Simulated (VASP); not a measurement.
# W5C (I4/mmm) in VASP: single point with PBE

Aim: the single point of W5C with PBE.

Everything below comes from runs of VASP 6.6.1. Logs are shortened: lines on timing, memory, paths and dates and some standing lists are left out, and cuts for length are marked.

## Step 1: The cell of the first run

It takes space group I4/mmm (No. 139, tetragonal). Conventional cell: a = 3.209 Å, b = 3.209 Å, c = 17.943 Å, α = 90.00°, β = 90.00°, γ = 90.00°. Within 2.8 Å of W (site symmetry 4mm) lie 1 C at 2.09 Å and 4 W at 2.74 Å. Within 3.3 Å of W (site symmetry 4/mmm) lie 4 C at 2.27 Å and 12 W at 3.09 to 3.21 Å. W (site symmetry 4mm) has 14 W at 2.74 to 3.64 Å within 3.7 Å. C (site symmetry 4/mmm) has 6 W at 2.09 to 2.27 Å within 2.8 Å.

## Step 2: Single point, PBE (15.40 Å³/atom)

File INCAR:

```
PREC = Accurate ; ENCUT = 600
EDIFF = 1E-6 ; ISMEAR = 0
SIGMA = 0.1 ; LREAL = False
LASPH = True ; NELM = 120
ALGO = Normal ; ISIF = 2
LWAVE = False ; LCHARG = True
GGA = PE ; LELF = True
LVHAR = True ; NBANDS = 46
GGA_COMPAT = False
```

File KPOINTS:

```
Automatic mesh
0
Gamma
  14 14 14
```

File POSCAR:

```
W5C
1.0
   -1.6043985781      1.6043985781      8.9717186200
    1.6043985781     -1.6043985781      8.9717186200
    1.6043985781      1.6043985781     -8.9717186200
W C
5 1
Direct
    0.6167492406      0.6167492406      0.0000000000
    0.3832507594      0.3832507594      0.0000000000
    0.0000000000      0.0000000000      0.0000000000
    0.7973090808      0.7973090808      0.0000000000
    0.2026909192      0.2026909192      0.0000000000
    0.5000000000      0.5000000000      0.0000000000
```

Potentials or basis: VASP PAW PBE potentials, release 64 (W_sv, C).

Launch:

```console
cat potpaw_PBE.64/W_sv/POTCAR potpaw_PBE.64/C/POTCAR > POTCAR
mpirun -np 1 vasp_std > vasp.out
```

OUTCAR:

```text
PREC = Accurate
   ENCUT = 600
   EDIFF = 1E-6
   ISMEAR = 0
   LREAL = False
   LASPH = True
   NELM = 120
   ISIF = 2
   GGA = PE

 ion  position               nearest neighbor table
   1  0.617  0.617  0.000-   6 2.09   5 2.74   5 2.74   5 2.74   5 2.74   3 3.09   3 3.09   3 3.09
                             3 3.09   4 3.24
   2  0.383  0.383  0.000-   6 2.09   4 2.74   4 2.74   4 2.74   4 2.74   3 3.09   3 3.09   3 3.09
                             3 3.09   5 3.24
   3  0.000  0.000  0.000-   6 2.27   6 2.27   6 2.27   6 2.27   1 3.09   2 3.09   2 3.09   1 3.09
                             2 3.09   1 3.09   2 3.09   1 3.09
   4  0.797  0.797  0.000-   2 2.74   2 2.74   2 2.74   2 2.74   5 2.83   5 2.83   5 2.83   5 2.83
                             1 3.24
   5  0.203  0.203  0.000-   1 2.74   1 2.74   1 2.74   1 2.74   4 2.83   4 2.83   4 2.83   4 2.83
                             2 3.24
   6  0.500  0.500  0.000-   1 2.09   2 2.09   3 2.27   3 2.27   3 2.27   3 2.27

  LATTYP: Found a body centered tetragonal cell.
 ALAT       =     3.2087971562
 C/A-ratio  =     5.5919512411

  Lattice vectors:

 A1 = (  -1.6043985781,   1.6043985781,   8.9717186200)
 A2 = (   1.6043985781,  -1.6043985781,   8.9717186200)
 A3 = (   1.6043985781,   1.6043985781,  -8.9717186200)

Analysis of symmetry for initial positions (statically):
=====================================================================
 Subroutine PRICEL returns:
 Original cell was already a primitive cell.

 Routine SETGRP: Setting up the symmetry group for a
 body centered tetragonal supercell.

 Subroutine GETGRP returns: Found 16 space group operations
 (whereof 16 operations were pure point group operations)
 out of a pool of 16 trial point group operations.

The static configuration has the point symmetry D_4h.

Analysis of symmetry for dynamics (positions and initial velocities):
=====================================================================
 Subroutine PRICEL returns:
 Original cell was already a primitive cell.

 Routine SETGRP: Setting up the symmetry group for a
 body centered tetragonal supercell.

 Subroutine GETGRP returns: Found 16 space group operations
 (whereof 16 operations were pure point group operations)
 out of a pool of 16 trial point group operations.

The dynamic configuration has the point symmetry D_4h.

 Subroutine INISYM returns: Found 16 space group operations
 (whereof 16 operations are pure point group operations),
 and found     1 'primitive' translations

----------------------------------------------------------------------------------------

                                     Primitive cell

  volume of cell :      92.3762

  direct lattice vectors                    reciprocal lattice vectors
    -1.604398578  1.604398578  8.971718620     0.000000000  0.311643258  0.055730682
     1.604398578 -1.604398578  8.971718620     0.311643258  0.000000000  0.055730682
     1.604398578  1.604398578 -8.971718620     0.311643258  0.311643258  0.000000000

  length of vectors
     9.254184167  9.254184167  9.254184167     0.316587159  0.316587159  0.440730122

  position of ions in fractional coordinates (direct lattice)
     0.616749241  0.616749241  0.000000000
     0.383250759  0.383250759  0.000000000
     0.000000000  0.000000000  0.000000000
     0.797309081  0.797309081  0.000000000
     0.202690919  0.202690919  0.000000000
     0.500000000  0.500000000  0.000000000

  ion indices of the primitive-cell ions
   primitive index   ion index
                 1           1
                 2           2
                 3           3
                 4           4
                 5           5
                 6           6

----------------------------------------------------------------------------------------

 KPOINTS: Automatic mesh

Automatic generation of k-mesh.
 Grid dimensions read from file:
 generate k-points for:   14   14   14

 Generating k-lattice:

  Cartesian coordinates                     Fractional coordinates (reciprocal lattice)
     0.000000000  0.022260233  0.003980763     0.071428571  0.000000000  0.000000000
     0.022260233  0.000000000  0.003980763     0.000000000  0.071428571  0.000000000
     0.022260233  0.022260233  0.000000000     0.000000000  0.000000000  0.071428571

  Length of vectors
     0.022613368  0.022613368  0.031480723

  Shift w.r.t. Gamma in fractional coordinates (k-lattice)
     0.000000000  0.000000000  0.000000000

 Subroutine IBZKPT returns following result:
 ===========================================

 Found    244 irreducible k-points:

 Following reciprocal coordinates:
            Coordinates               Weight
  0.000000  0.000000  0.000000      1.000000
  0.071429  0.000000  0.000000      8.000000
  0.142857  0.000000  0.000000      8.000000
  0.214286 -0.000000  0.000000      8.000000
  0.285714  0.000000  0.000000      8.000000
  0.357143  0.000000 -0.000000      8.000000
[... 16 lines left out ...]
  0.214286  0.142857  0.000000     16.000000
  0.285714  0.142857  0.000000     16.000000
 [... further k-points ...]
   k-points           NKPTS =    244   k-points in BZ     NKDIM =    244   number of bands    NBANDS=     46
   number of dos      NEDOS =    301   number of ions     NIONS =      6
   total plane-waves  NPLWV = 512000
   dimension x,y,z NGX =    80 NGY =   80 NGZ =   80
   dimension x,y,z NGXF=   160 NGYF=  160 NGZF=  160
   ions per type =               5   1
   NGX,Y,Z   is equivalent  to a cutoff of  14.37, 14.37, 14.37 a.u.
   NGXF,Y,Z  is equivalent  to a cutoff of  28.74, 28.74, 28.74 a.u.
 SYSTEM =  unknown system
   PREC   = accura    normal or accurate (medium, high low for compatibility)
   ISTART =      0    job   : 0-new  1-cont  2-samecut
   ICHARG =      2    charge: 1-file 2-atom 10-const
   ISPIN  =      1    spin polarized calculation?
   LNONCOLLINEAR =      F non collinear calculations
   LSORBIT =      F    spin-orbit coupling
   LASPH  =      T    aspherical Exc in radial PAW
   ENCUT  =  600.0 eV  44.10 Ry    6.64 a.u.  18.48 18.48 18.48*2*pi/ulx,y,z
   NELM   =    120;   NELMIN=  2; NELMDL= -5     # of ELM steps
   EDIFF  = 0.1E-05   stopping-criterion for ELM
   LREAL  =      F    real-space projection
   EDIFFG = 0.1E-04   stopping-criterion for IOM
   NSW    =      0    number of steps for IOM
   IBRION =     -1    ionic relax: 0-MD 1-quasi-New 2-CG
   NFREE  =      0    steps in history (QN), initial steepest desc. (CG)
   ISIF   =      2    stress and relaxation
   ISYM   =      2    0-nonsym 1-usesym 2-fastsym
   POTIM  = 0.5000    time-step for ionic-motion
   TEBEG  =    0.0;   TEEND  =   0.0 temperature during run
   PSTRESS=    0.0 pullay stress
   NELECT =      74.0000    total number of electrons
   NUPDOWN=      -1.0000    fix difference up-down
   EMIN   =  10.00;   EMAX   =-10.00  energy-range for DOS
   EFERMI =   0.00;   METHOD = LEGACY
   ISMEAR =     0;   SIGMA  =   0.10  broadening in eV -4-tet -1-fermi 0-gaus
   EFERMI_NEDOS =   21; number of points for ismear=-14 and -15
   IALGO  =     38    algorithm
   IMIX   =      4    mixing-type and parameters
     AMIX     =   0.40;   BMIX     =  1.00
     AMIX_MAG =   1.60;   BMIX_MAG =  1.00
  volume/ion in A,a.u.               =      15.40       103.90
  Fermi-wavevector in a.u.,A,eV,Ry     =   1.520426  2.873189 31.452531  2.311696
  Thomas-Fermi vector in A             =   2.629278
   LORBIT       =      0    0 simple, 1 ext, 2 COOP (PROOUT), +10 PAW based schemes
   GGA     = PE    functional components
   LHFCALC =     F    Hartree Fock is set to
   AEXX    =    0.0000 exact exchange contribution
   IVDW    =     0    specifies the selected vdW correction
   LEPSILON=     F    determine dielectric tensor
   LRPA    =     F    only Hartree local field effects (RPA)
 non-spin polarized calculation
 Gauss-broadening in eV      SIGMA  =   0.10
  energy-cutoff  :      600.00
  volume of cell :       92.38
 maximum number of plane-waves:      3112
 NGX is ok and might be reduce to    80

 number of electron      74.0000002 magnetization

 Free energy of the ion-electron system (eV)
  ---------------------------------------------------
  ext. energy  EPLUGINS =         0.00000000
  ---------------------------------------------------
  free energy    TOTEN  =       -72.76456102 eV

  energy without entropy =      -72.74537785  energy(sigma->0) =      -72.75496944

 E-fermi :  10.2601     XC(G=0): -13.1330

 val. band max:       10.2599806675   @ k =  -0.4286   0.5000   0.3571
 cond. band min:      10.2651372942   @ k =  -0.2143  -0.4286   0.0714
 fundamental gap:      0.0051566266
 Fermi energy:        10.2601344701

 k-point     1 :       0.0000    0.0000    0.0000
  band No.  band energies     occupation
      1     -64.8748      2.00000
      2     -63.8826      2.00000
      3     -63.8431      2.00000
      4     -63.7605      2.00000
      5     -63.7245      2.00000
      6     -29.0319      2.00000
[... 38 lines left out ...]
     45      12.3109      0.00000
     46      12.7259      0.00000

 k-point     2 :       0.0714    0.0000    0.0000
  band No.  band energies     occupation
      1     -64.8744      2.00000
      2     -63.8803      2.00000
      3     -63.8417      2.00000
      4     -63.7612      2.00000
      5     -63.7261      2.00000
      6     -29.0438      2.00000
[... 38 lines left out ...]
     45      12.1302      0.00000
     46      12.6375      0.00000

 k-point     3 :       0.1429    0.0000    0.0000
  band No.  band energies     occupation
      1     -64.8733      2.00000
      2     -63.8736      2.00000
      3     -63.8377      2.00000
      4     -63.7633      2.00000
      5     -63.7310      2.00000
      6     -29.0766      2.00000
[... 1018 lines left out ...]
     45      12.6790      0.00000
     46      12.7278      0.00000

 k-point    24 :       0.2857    0.1429    0.0000
  band No.  band energies     occupation
      1     -64.8687      2.00000
      2     -63.8426      2.00000
      3     -63.8195      2.00000
      4     -63.7730      2.00000
      5     -63.7536      2.00000
      6     -29.1666      2.00000
[... 38 lines left out ...]
     45      12.8257      0.00000
     46      12.9646      0.00000

 [... further k-points ...]

------------------------ aborting loop because EDIFF is reached ----------------------------------------

  FORCE on cell =-STRESS in cart. coord.  units (eV):
  Direction    XX          YY          ZZ          XY          YZ          ZX
  --------------------------------------------------------------------------------------
  -------------------------------------------------------------------------------------
  Total       -8.8271519     -8.8271519     -8.8409263      0.0000000      0.0000000      0.0000000
  in kB     -153.0985257   -153.0985257   -153.3374298      0.0000000      0.0000000      0.0000000
  external PRESSURE =    -153.1781604 kB  Pullay stress =       0.0000000 kB

 VOLUME and BASIS-vectors are now :
 -----------------------------------------------------------------------------
  energy-cutoff  :      600.00
  volume of cell :       92.38
      direct lattice vectors                 reciprocal lattice vectors
    -1.604398578  1.604398578  8.971718620     0.000000000  0.311643258  0.055730682
     1.604398578 -1.604398578  8.971718620     0.311643258  0.000000000  0.055730682
     1.604398578  1.604398578 -8.971718620     0.311643258  0.311643258  0.000000000

 POSITION                                       TOTAL-FORCE (eV/Angst)
 -----------------------------------------------------------------------------------
      0.00000      0.00000     11.06660        -0.000000     -0.000000      0.004912
      0.00000      0.00000      6.87684        -0.000000     -0.000000     -0.004912
      0.00000      0.00000      0.00000         0.000000      0.000000     -0.000000
      0.00000      0.00000     14.30647         0.000000      0.000000     -0.001747
      0.00000      0.00000      3.63697         0.000000      0.000000      0.001747
      0.00000      0.00000      8.97172         0.000000      0.000000     -0.000000
 -----------------------------------------------------------------------------------
    total drift:                                0.000000     -0.000000     -0.000000

  FREE ENERGIE OF THE ION-ELECTRON SYSTEM (eV)
  ---------------------------------------------------
  free  energy   TOTEN  =       -72.7645610207 eV

  energy  without entropy=      -72.7453778550  energy(sigma->0) =      -72.75496944
```

Wall time 1.8 h (1 thread of AMD EPYC 9R45 (Zen 5), shared host); peak memory 1.6 GiB.

Results:

| Item | Value |
| --- | --- |
| Free energy | -72.7646 eV |
| Pressure | -15.3 GPa |
| Largest force | 0.005 eV/Å |
| Band gap on the k mesh | zero (bands 37 and 38 overlap by 1.97 eV) |

Forces on the atoms (eV/Å):
```
W    0.000  0.000  0.005
W    0.000  0.000 -0.005
W    0.000  0.000  0.000
W    0.000  0.000 -0.002
W    0.000  0.000  0.002
C    0.000  0.000  0.000
```

Caveat: the cell stands under tension; spin-orbit coupling is left out, which moves the levels of the heavy elements.
